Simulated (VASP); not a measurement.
KNaF2: single point with PBE+D4

The system is KNaF2.

```
Na K F
1.0
     1.73914    1.00409    5.81551
    -1.73914    1.00409    5.81551
     0.00000   -2.00819    5.81551
Na K F
1 1 2
Direct
  0.00000 0.00000 0.00000
  0.50000 0.50000 0.50000
  0.26110 0.26110 0.26110
  0.73890 0.73890 0.73890
```

```json
{
 "Program": "VASP 6.6.1",
 "Task": "single point",
 "Functional": "PBE",
 "Dispersion": "D4",
 "Potentials or basis": "VASP PAW PBE potentials, release 64 (Na_pv, K_sv, F)",
 "Cutoff": "600 eV",
 "k mesh": "6 × 6 × 6",
 "Occupations": "gaussian, width 0.01 eV",
 "Spin": "no spin polarisation",
 "Dipole correction": "no",
 "Further INCAR settings": "ALGO = Normal; EDIFF = 1e-06; NBANDS = 23"
}
```

```json
{
 "Pressure": "1.8 GPa",
 "Largest force": "0.023 eV/Å",
 "Band gap on the k mesh": "6.24 eV",
 "Dispersion energy per atom": "-0.064 eV"
}
```

Forces on the atoms (eV/Å):
```
Na   0.000  0.000  0.000
K    0.000  0.000  0.000
F    0.000  0.000 -0.023
F    0.000  0.000  0.023
```

Stress tensor (GPa, compression positive):
```
1.90 0.00 0.00
0.00 1.90 0.00
0.00 0.00 1.68
```

Levels at points of the mesh, in eV from the valence-band top:
| k point | band 11 | band 12 | band 13 | band 14 | band 15 | band 16 | band 17 | band 18 | band 19 | band 20 |
| --- | --- | --- | --- | --- | --- | --- | --- | --- | --- | --- |
| (0.00, 0.00, 0.00) | -0.35 | -0.35 | -0.05 | -0.05 | 0.00 | 6.24 | 9.27 | 10.66 | 11.41 | 11.41 |
| (0.50, 0.00, 0.00) | -0.88 | -0.55 | -0.47 | -0.16 | -0.14 | 8.60 | 10.32 | 11.05 | 11.87 | 13.24 |
| (0.50, 0.50, 0.00) | -0.73 | -0.40 | -0.34 | -0.30 | -0.21 | 8.49 | 10.94 | 11.00 | 11.56 | 12.59 |
| (0.50, 0.50, 0.50) | -0.48 | -0.21 | -0.21 | -0.19 | -0.19 | 7.63 | 8.05 | 9.87 | 11.46 | 11.46 |

It took 2.7 min on 1 thread of Intel Xeon 8481C (shared host), peak memory 0.35 GiB.

A k mesh can miss the band edges.
